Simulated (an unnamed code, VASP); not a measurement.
MgO: VASP beside the unnamed code

```
Mg O
1.0
     2.62335    0.00000    0.00000
     0.00000    2.62335    0.00000
     0.00000    0.00000    2.62335
Mg O
1 1
Cartesian
  0.0000 0.0000 0.0000
  1.3117 1.3117 1.3117
```

Alike in both runs: task single point; functional r2SCAN; k mesh 6 × 6 × 6; occupations fermi-dirac, width 0.2 eV; no spin polarisation.

|  | VASP | unnamed code |
| --- | --- | --- |
| version | VASP 6.6.1 | unnamed code |
| potentials or method | VASP PAW PBE potentials, release 64 (Mg_sv, O) | plane waves |
| plane-wave cutoff (eV) | 920 | 500 |
| valence electrons in the cell | 16 | 16 |

VASP gave:

```
pressure (GPa) : 0.7
```

Q: Estimate the unnamed code's values.

A: Pressure (GPa): 0.0.

VASP's potentials were made for PBE, not for r2SCAN.

Cost of the runs:

- unnamed code: 3.1 s of wall time on 4 threads of an Intel Xeon at 2.5 GHz (Skylake/Cascade Lake), started by `dft run input.yaml --threads 4 --pin off --max-ram 3686MiB --backend cpu --events-out ev --progress --plain --runs-dir out`.

Each time is that of a single run on a host shared with other jobs, which can slow it. A run may also have computed things that aren't shown. The unnamed code was a development build.
